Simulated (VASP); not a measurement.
# Ag7Br8 (a cell with a defect) in VASP: notebook

The runs below take Ag7Br8 (a cell with a defect) through single point, molecular dynamics, with PBE.

All numbers are computed with VASP 6.6.1; they aren't measurements. Logs are shortened: lines on timing, memory, paths and dates and some standing lists are left out, and cuts for length are marked.

**1. The cell of the first run**

The cell holds a defect, 15 atoms: a = 8.344 Å, b = 8.344 Å, c = 8.344 Å, α = 60.00°, β = 60.00°, γ = 60.00°.

**2. Single point, PBE**

The input, INCAR:

```
PREC = Accurate
ENCUT = 520
EDIFF = 1E-6
ISMEAR = -1
SIGMA = 0.05
LREAL = Auto
LASPH = True
NELM = 100
ALGO = Normal
ISIF = 2
LWAVE = False
LCHARG = False
GGA = PE
NBANDS = 80
NELECT = 134.0
```

The input, KPOINTS:

```
regular mesh
0
Gamma
  1 1 1
```

The input, POSCAR:

```
Ag7Br8
1.0
    0.0000000000      5.9000260000      5.9000260000
    5.9000260000      0.0000000000      5.9000260000
    5.9000260000      5.9000260000      0.0000000000
Ag Br
7 8
Direct
   -0.0488048697      0.0465506423     -0.1284485865
    0.1938127052     -0.0982368552      0.5757940728
   -0.2971173347      0.6523361083      0.1208638742
    0.0248727717      0.6261413085      0.2144821057
    0.5737347598     -0.0588217747      0.6064803782
    0.3455154265      0.6434293679     -0.0789911773
    0.4911419034      0.5787516869      0.5300908843
    0.1853551154      0.2448124805      0.4129473328
    0.2848292533      0.0492031730      0.9019451779
    0.3792695151      0.5644720888      0.2340328670
    0.0790928718      0.6456157990      0.8421742548
    0.8578013046      0.2823462134      0.2444480753
    0.6099549392      0.3350239474      0.7833270565
    0.6032431044      0.9845804069      0.1689060353
    0.9074197300      0.7586915719      0.4728792721
```

Potentials or basis: VASP PAW PBE potentials, release 64 (Ag, Br).

Started as:

```
$ cat potpaw_PBE.64/Ag/POTCAR potpaw_PBE.64/Br/POTCAR > POTCAR
$ mpirun -np 1 vasp_gam > vasp.out
```

OUTCAR:

```text
PREC = Accurate
   ENCUT = 520
   EDIFF = 1E-6
   ISMEAR = -1
   LREAL = Auto
   LASPH = True
   NELM = 100
   ISIF = 2
   GGA = PE
   NELECT = 134.0

 ion  position               nearest neighbor table
   1  0.951  0.047  0.872-   2 2.68  14 2.80  13 2.81   9 2.93  11 3.06   4 3.23   6 3.35
   2  0.194  0.902  0.576-  11 2.36   8 2.46   7 2.64   1 2.68   6 3.04   5 3.49
   3  0.703  0.652  0.121-  12 2.53  14 2.65  10 2.73  11 2.81   7 2.85   4 3.04
   4  0.025  0.626  0.214-  15 2.45   6 2.58   8 2.71  10 2.81  11 2.84   3 3.04   1 3.23
   5  0.574  0.941  0.606-  15 2.38   9 2.61   6 3.15   2 3.49
   6  0.346  0.643  0.921-  10 2.48   4 2.58  11 2.60  13 2.75   2 3.04   7 3.09   9 3.09   5 3.15
                             1 3.35
   7  0.491  0.579  0.530-  13 2.32   2 2.64   3 2.85  11 3.08   6 3.09  10 3.11
   8  0.185  0.245  0.413-   2 2.46   4 2.71
   9  0.285  0.049  0.902-   5 2.61   1 2.93   6 3.09
  10  0.379  0.564  0.234-   6 2.48   3 2.73   4 2.81   7 3.11
  11  0.079  0.646  0.842-   2 2.36   6 2.60   3 2.81   4 2.84   1 3.06   7 3.08
  12  0.858  0.282  0.244-   3 2.53
  13  0.610  0.335  0.783-   7 2.32   6 2.75   1 2.81
  14  0.603  0.985  0.169-   3 2.65   1 2.80
  15  0.907  0.759  0.473-   5 2.38   4 2.45

  LATTYP: Found a face centered cubic cell.
 ALAT       =    11.8000520000

  Lattice vectors:

 A1 = (   0.0000000000,   5.9000260000,   5.9000260000)
 A2 = (   5.9000260000,   0.0000000000,   5.9000260000)
 A3 = (   5.9000260000,   5.9000260000,   0.0000000000)

Analysis of symmetry for initial positions (statically):
=====================================================================
 Subroutine PRICEL returns:
 Original cell was already a primitive cell.

 Routine SETGRP: Setting up the symmetry group for a
 face centered cubic supercell.

 Subroutine GETGRP returns: Found  1 space group operations
 (whereof  1 operations were pure point group operations)
 out of a pool of 48 trial point group operations.

The static configuration has the point symmetry C_1 .

Analysis of symmetry for dynamics (positions and initial velocities):
=====================================================================
 Subroutine PRICEL returns:
 Original cell was already a primitive cell.

 Routine SETGRP: Setting up the symmetry group for a
 face centered cubic supercell.

 Subroutine GETGRP returns: Found  1 space group operations
 (whereof  1 operations were pure point group operations)
 out of a pool of 48 trial point group operations.

The dynamic configuration has the point symmetry C_1 .

 Subroutine INISYM returns: Found  1 space group operations
 (whereof  1 operations are pure point group operations),
 and found     1 'primitive' translations

----------------------------------------------------------------------------------------

                                     Primitive cell

  volume of cell :     410.7634

  direct lattice vectors                    reciprocal lattice vectors
     0.000000000  5.900026000  5.900026000    -0.084745389  0.084745389  0.084745389
     5.900026000  0.000000000  5.900026000     0.084745389 -0.084745389  0.084745389
     5.900026000  5.900026000  0.000000000     0.084745389  0.084745389 -0.084745389

  length of vectors
     8.343896788  8.343896788  8.343896788     0.146783320  0.146783320  0.146783320

  position of ions in fractional coordinates (direct lattice)
     0.951195130  0.046550642  0.871551414
     0.193812705  0.901763145  0.575794073
     0.702882665  0.652336108  0.120863874
     0.024872772  0.626141309  0.214482106
     0.573734760  0.941178225  0.606480378
     0.345515427  0.643429368  0.921008823
     0.491141903  0.578751687  0.530090884
     0.185355115  0.244812481  0.412947333
     0.284829253  0.049203173  0.901945178
     0.379269515  0.564472089  0.234032867
     0.079092872  0.645615799  0.842174255
     0.857801305  0.282346213  0.244448075
     0.609954939  0.335023947  0.783327056
     0.603243104  0.984580407  0.168906035
     0.907419730  0.758691572  0.472879272

  ion indices of the primitive-cell ions
   primitive index   ion index
                 1           1
                 2           2
                 3           3
                 4           4
                 5           5
                 6           6
                 7           7
                 8           8
                 9           9
                10          10
                11          11
                12          12
                13          13
                14          14
                15          15

----------------------------------------------------------------------------------------

 KPOINTS: regular mesh

Automatic generation of k-mesh.
 Grid dimensions read from file:
 generate k-points for:    1    1    1

 Generating k-lattice:

  Cartesian coordinates                     Fractional coordinates (reciprocal lattice)
    -0.084745389  0.084745389  0.084745389     1.000000000  0.000000000  0.000000000
     0.084745389 -0.084745389  0.084745389     0.000000000  1.000000000  0.000000000
     0.084745389  0.084745389 -0.084745389     0.000000000  0.000000000  1.000000000

  Length of vectors
     0.146783320  0.146783320  0.146783320

  Shift w.r.t. Gamma in fractional coordinates (k-lattice)
     0.000000000  0.000000000  0.000000000

 Subroutine IBZKPT returns following result:
 ===========================================

 Found      1 irreducible k-points:

 Following reciprocal coordinates:
            Coordinates               Weight
  0.000000  0.000000  0.000000      1.000000
   k-points           NKPTS =      1   k-points in BZ     NKDIM =      1   number of bands    NBANDS=     80
   number of dos      NEDOS =    301   number of ions     NIONS =     15
   total plane-waves  NPLWV = 262144
   dimension x,y,z NGX =    64 NGY =   64 NGZ =   64
   dimension x,y,z NGXF=   128 NGYF=  128 NGZF=  128
   ions per type =               7   8
   NGX,Y,Z   is equivalent  to a cutoff of  12.75, 12.75, 12.75 a.u.
   NGXF,Y,Z  is equivalent  to a cutoff of  25.50, 25.50, 25.50 a.u.
 SYSTEM =  unknown system
   PREC   = accura    normal or accurate (medium, high low for compatibility)
   ISTART =      0    job   : 0-new  1-cont  2-samecut
   ICHARG =      2    charge: 1-file 2-atom 10-const
   ISPIN  =      1    spin polarized calculation?
   LNONCOLLINEAR =      F non collinear calculations
   LSORBIT =      F    spin-orbit coupling
   LASPH  =      T    aspherical Exc in radial PAW
   ENCUT  =  520.0 eV  38.22 Ry    6.18 a.u.  15.51 15.51 15.51*2*pi/ulx,y,z
   NELM   =    100;   NELMIN=  2; NELMDL= -5     # of ELM steps
   EDIFF  = 0.1E-05   stopping-criterion for ELM
   LREAL  =      T    real-space projection
   EDIFFG = 0.1E-04   stopping-criterion for IOM
   NSW    =      0    number of steps for IOM
   IBRION =     -1    ionic relax: 0-MD 1-quasi-New 2-CG
   NFREE  =      0    steps in history (QN), initial steepest desc. (CG)
   ISIF   =      2    stress and relaxation
   ISYM   =      2    0-nonsym 1-usesym 2-fastsym
   POTIM  = 0.5000    time-step for ionic-motion
   TEBEG  =    0.0;   TEEND  =   0.0 temperature during run
   PSTRESS=    0.0 pullay stress
   NELECT =     134.0000    total number of electrons
   NUPDOWN=      -1.0000    fix difference up-down
   EMIN   =  10.00;   EMAX   =-10.00  energy-range for DOS
   EFERMI =   0.00;   METHOD = LEGACY
   ISMEAR =    -1;   SIGMA  =   0.05  broadening in eV -4-tet -1-fermi 0-gaus
   EFERMI_NEDOS =   21; number of points for ismear=-14 and -15
   IALGO  =     38    algorithm
   IMIX   =      4    mixing-type and parameters
     AMIX     =   0.40;   BMIX     =  1.00
     AMIX_MAG =   1.60;   BMIX_MAG =  1.00
  volume/ion in A,a.u.               =      27.38       184.80
  Fermi-wavevector in a.u.,A,eV,Ry     =   1.126970  2.129665 17.280246  1.270062
  Thomas-Fermi vector in A             =   2.263655
   LORBIT       =      0    0 simple, 1 ext, 2 COOP (PROOUT), +10 PAW based schemes
   GGA     = PE    functional components
   LHFCALC =     F    Hartree Fock is set to
   AEXX    =    0.0000 exact exchange contribution
   IVDW    =     0    specifies the selected vdW correction
   LEPSILON=     F    determine dielectric tensor
   LRPA    =     F    only Hartree local field effects (RPA)
 non-spin polarized calculation
  energy-cutoff  :      520.00
  volume of cell :      410.76
 maximum number of plane-waves:      5509
 NGX is ok and might be reduce to    64
   NGX = 31   NGY = 31   NGZ = 31

 number of electron     133.9999999 magnetization

 Free energy of the ion-electron system (eV)
  ---------------------------------------------------
  ext. energy  EPLUGINS =         0.00000000
  ---------------------------------------------------
  free energy    TOTEN  =       -30.27142697 eV

  energy without entropy =      -30.27135964  energy(sigma->0) =      -30.27139331

 E-fermi :   2.6322     XC(G=0):  -8.9628

 val. band max:        2.1103095698   @ k =   0.0000   0.0000   0.0000
 cond. band min:       3.1538785308   @ k =   0.0000   0.0000   0.0000
 fundamental gap:      1.0435689610
 Fermi energy:         2.6321737247

 k-point     1 :       0.0000    0.0000    0.0000
  band No.  band energies     occupation
      1     -13.5728      2.00000
      2     -12.5072      2.00000
      3     -12.3115      2.00000
      4     -12.1230      2.00000
      5     -11.9461      2.00000
      6     -11.7441      2.00000
[... 71 lines left out ...]
     78       7.8660      0.00000
     79       8.3287      0.00000
 [bands above 79 left out]

------------------------ aborting loop because EDIFF is reached ----------------------------------------

  FORCE on cell =-STRESS in cart. coord.  units (eV):
  Direction    XX          YY          ZZ          XY          YZ          ZX
  --------------------------------------------------------------------------------------
  -------------------------------------------------------------------------------------
  Total       21.1416816     27.3627079     21.8977112     -0.7880374     -3.9991813     -2.3700015
  in kB       82.4628494    106.7278805     85.4117332     -3.0737294    -15.5987536     -9.2441594
  external PRESSURE =      91.5341544 kB  Pullay stress =       0.0000000 kB

 VOLUME and BASIS-vectors are now :
 -----------------------------------------------------------------------------
  energy-cutoff  :      520.00
  volume of cell :      410.76
      direct lattice vectors                 reciprocal lattice vectors
     0.000000000  5.900026000  5.900026000    -0.084745389  0.084745389  0.084745389
     5.900026000  0.000000000  5.900026000     0.084745389 -0.084745389  0.084745389
     5.900026000  5.900026000  0.000000000     0.084745389  0.084745389 -0.084745389

 POSITION                                       TOTAL-FORCE (eV/Angst)
 -----------------------------------------------------------------------------------
      5.41683     10.75425      5.88673         0.768923      0.330046      0.213356
      8.71763      4.54070      6.46393         0.325339     -1.138191      1.254517
      4.56190      4.86013      7.99583         0.473806      0.199725      0.258770
      4.95970      1.41220      3.84100        -0.027723     -0.823952     -0.978088
      9.13123      6.96330      8.93803         1.091587     -0.378039     -0.699079
      9.23023      7.47253      5.83480        -0.965061     -0.089466      1.545135
      6.54220      6.02530      6.31240        -0.979033     -1.712027      0.963385
      3.88080      3.53000      2.53800         0.125472      0.487727     -0.340278
      5.61180      7.00200      1.97080        -0.471551     -0.672397      0.121129
      4.71120      3.61850      5.56810         0.509424      1.110698      0.285411
      8.77800      5.43550      4.27580        -0.752038     -0.302344     -1.889223
      3.10810      6.50330      6.72690         0.000449     -0.240378     -0.017578
      6.59830      8.22040      5.57540        -0.284066      1.653688     -0.070458
      6.80560      4.55570      9.36820        -0.668142      0.762073     -0.737320
      7.26630      8.14380      9.83010         0.852613      0.812836      0.090321
 -----------------------------------------------------------------------------------
    total drift:                               -0.004577      0.006475      0.007139

  FREE ENERGIE OF THE ION-ELECTRON SYSTEM (eV)
  ---------------------------------------------------
  free  energy   TOTEN  =       -30.2714269720 eV

  energy  without entropy=      -30.2713596429  energy(sigma->0) =      -30.27139331
```

Run time: 47 s. Hardware: 1 thread of Intel Xeon Platinum 8488C (Sapphire Rapids), shared host; peak memory 0.54 GiB.

What came out:

```
Free energy   : -30.2714 eV
Largest force : 2.195 eV/Å
```

Forces in eV/Å, atoms in the order of the input:
```
Ag   0.769  0.330  0.213
Ag   0.325 -1.138  1.255
Ag   0.474  0.200  0.259
Ag  -0.028 -0.824 -0.978
Ag   1.092 -0.378 -0.699
Ag  -0.965 -0.089  1.545
Ag  -0.979 -1.712  0.963
Br   0.125  0.488 -0.340
Br  -0.472 -0.672  0.121
Br   0.509  1.111  0.285
Br  -0.752 -0.302 -1.889
Br   0.000 -0.240 -0.018
Br  -0.284  1.654 -0.070
Br  -0.668  0.762 -0.737
Br   0.853  0.813  0.090
```

Caveat: the k points lie up to 0.92 Å⁻¹ apart; the cell carries a net charge on a neutralising background, which shifts energy and pressure; the cell is charged against a uniform background, so pressure and absolute levels hang on convention.

**3. Single point, PBE**

The input, INCAR:

```
SYSTEM = Ag7Br8
  ALGO = Normal
  EDIFF = 1E-6
  ENCUT = 520
  GGA = PE
  ISIF = 2
  ISMEAR = -1
  LASPH = .TRUE.
  LCHARG = .FALSE.
  LREAL = Auto
  LWAVE = .FALSE.
  NBANDS = 80
  NELECT = 134.0
  NELM = 100
  PREC = Accurate
  SIGMA = 0.05
```

The input, KPOINTS:

```
k-points
0
G
  1 1 1
  0 0 0
```

The input, POSCAR:

```
Ag7Br8
1.0
    0.0000000000      5.9000260000      5.9000260000
    5.9000260000      0.0000000000      5.9000260000
    5.9000260000      5.9000260000      0.0000000000
Ag Br
7 8
Direct
   -0.1466942688      0.0704573166      0.0690844413
   -0.0132287553      0.0607200714      0.5164638258
   -0.2091177225      0.6786410772     -0.1459654585
   -0.0978046537      0.5634975168      0.2404819911
    0.5854974198     -0.0055508230      0.5912601063
    0.4990147501      0.5484891084     -0.0643725977
    0.5521501092      0.5151841704      0.5160146752
    0.1125503515      0.3179223278      0.4986503449
    0.2855411146     -0.0051864178      0.8929960648
    0.4476590442      0.6002515921      0.2503548289
    0.1413637838      0.6615648812      0.8982757025
    0.9514025870      0.2969986912      0.1016775180
    0.6209294671      0.2184227663      0.8216234979
    0.5579297447      0.9110976799      0.2962698808
    0.9426229647      0.8079116939      0.4591335699
```

Potentials or basis: VASP PAW PBE potentials, release 64 (Ag, Br).

Started as:

```
$ cat potpaw_PBE.64/Ag/POTCAR potpaw_PBE.64/Br/POTCAR > POTCAR
$ mpirun -np 1 vasp_gam > vasp.out
```

Wall time 48 s (1 thread of Intel Xeon Platinum 8488C (Sapphire Rapids), shared host); peak memory 0.54 GiB.

Results (log left out):

* Free energy: -31.0245 eV
* Largest force: 1.117 eV/Å

Forces on the atoms (eV/Å):
```
Ag  -0.055 -0.289 -0.156
Ag   0.418  0.027  0.432
Ag   0.269  0.433 -0.196
Ag   0.608  0.482  0.035
Ag   0.230 -0.137 -0.557
Ag  -0.174 -0.326 -0.115
Ag   0.560  0.885 -0.388
Br  -0.499 -0.337 -0.555
Br  -0.637 -0.192  0.473
Br  -0.591 -0.524 -0.280
Br  -0.473 -0.597  0.621
Br   0.308  0.000 -0.321
Br  -0.068 -0.156  0.422
Br   0.184  0.392  0.320
Br  -0.079  0.339  0.266
```

Levels at points of the mesh, in eV from the Fermi level:
```tsv
k point	band 63	band 64	band 65	band 66	band 67	band 68	band 69	band 70	band 71	band 72
(0.00, 0.00, 0.00)	-1.03	-0.98	-0.75	-0.69	-0.37	0.37	2.30	2.92	3.23	3.30
```

Caveat: the k points lie up to 0.92 Å⁻¹ apart; the cell carries a net charge on a neutralising background, which shifts energy and pressure; the cell is charged against a uniform background, so pressure and absolute levels hang on convention.

**4. Molecular dynamics, PBE**

The input, INCAR:

```
PREC = Accurate
ENCUT = 520
EDIFF = 1E-5
ISMEAR = -1
SIGMA = 0.05
LREAL = Auto
LASPH = T
NELM = 80
ALGO = Normal
ISIF = 2
LWAVE = F
LCHARG = F
GGA = PE
NELECT = 134.0
IBRION = 0
NSW = 40
POTIM = 3.0
TEBEG = 1440.0
TEEND = 1440.0
ISYM = 0
NELMIN = 4
RANDOM_SEED = 987344 0 0
MDALGO = 1
ANDERSEN_PROB = 0.0
```

The input, KPOINTS:

```
Automatic mesh
0
Gamma
  1 1 1
```

The input, POSCAR:

```
Ag7Br8
1.0
    0.0000000000      5.9000260000      5.9000260000
    5.9000260000      0.0000000000      5.9000260000
    5.9000260000      5.9000260000      0.0000000000
Ag Br
7 8
Direct
   -0.0204568700      0.0131500400      0.0573651200
    0.0014570700      0.0624980200      0.4735473100
   -0.0525047100      0.5365315100     -0.0012446000
   -0.0167448700      0.5554040900      0.4711703100
    0.3821404900     -0.0148938100      0.5924149200
    0.4797871100      0.5012444300     -0.0098367400
    0.4915074300      0.5018616800      0.4622881600
    0.2646327800      0.2609272800      0.2725443600
    0.2091396900      0.2185735500      0.8199733200
    0.3482155500      0.6899421400      0.1936188800
    0.1781148200      0.7860787000      0.7350494100
    0.8110533700      0.2325178400      0.2506169800
    0.6869442400      0.3518146600      0.7061782600
    0.7387533400      0.8394861300      0.1417169100
    0.6943975200      0.8017646100      0.6636080500
```

Started as:

```
$ cat potpaw_PBE.64/Ag/POTCAR potpaw_PBE.64/Br/POTCAR > POTCAR
$ mpirun -np 1 vasp_gam > vasp.out
```

Run time: 14 min. Hardware: 1 thread of Intel Xeon Platinum 8488C (Sapphire Rapids), shared host; peak memory 0.64 GiB.

Caveat: the k points lie up to 0.92 Å⁻¹ apart; the cell carries a net charge on a neutralising background, which shifts energy and pressure; the cell is charged against a uniform background, so pressure and absolute levels hang on convention.
